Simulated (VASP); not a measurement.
The system is Al.

```
CELL_PARAMETERS angstrom
2.63000 0.00000 0.00000
0.00000 2.63000 0.00000
0.00000 0.00000 2.63000
ATOMIC_POSITIONS crystal
Al 0.00000 0.00000 0.00000
```

This isn't the form of Al at room conditions, which is fcc.

| Item | Value |
| --- | --- |
| Program | VASP 6.6.1 |
| Task | relaxation of cell and atoms |
| Functional | r2SCAN |
| Potentials or basis | VASP PAW PBE potentials, release 64 (Al) |
| Cutoff | 550 eV |
| k mesh | 8 × 8 × 8 |
| Occupations | methfessel-paxton, width 0.1 eV |
| Spin | no spin polarisation |

At the start: pressure 5.5 GPa; volume 18.19 Å³/atom.

How do energy, volume and symmetry change on relaxing?

Over 3 steps the energy falls by 21.6 meV/atom and the volume is 19.58 Å³/atom (+7.6 %); space group Pm-3m (No. 221, to 0.1 Å) before and after.

Step by step:
| step | energy change (eV) | largest force (eV/Å) | pressure (GPa) | volume (Å³) |
| --- | --- | --- | --- | --- |
| 1 | 0.0000 | 0.0000 | 5.48 | 18.19 |
| 2 | -0.0208 | 0.0000 | -0.82 | 19.88 |
| 3 | -0.0216 | 0.0000 | 0.00 | 19.58 |

Final structure:
```
CELL_PARAMETERS angstrom
2.69513 0.00000 0.00000
0.00000 2.69513 0.00000
0.00000 0.00000 2.69513
ATOMIC_POSITIONS crystal
Al 0.00000 0.00000 0.00000
```

Caveat: the PAW data sets were made with another functional, which shifts forces and pressure a little.

Time and hardware: the r2SCAN cell relaxation behind this took 29 s of wall time on one MPI rank of Intel Xeon 8481C. Launch command: `mpirun -np 1 vasp_std > vasp.out`. The host was shared, so the time is rough.
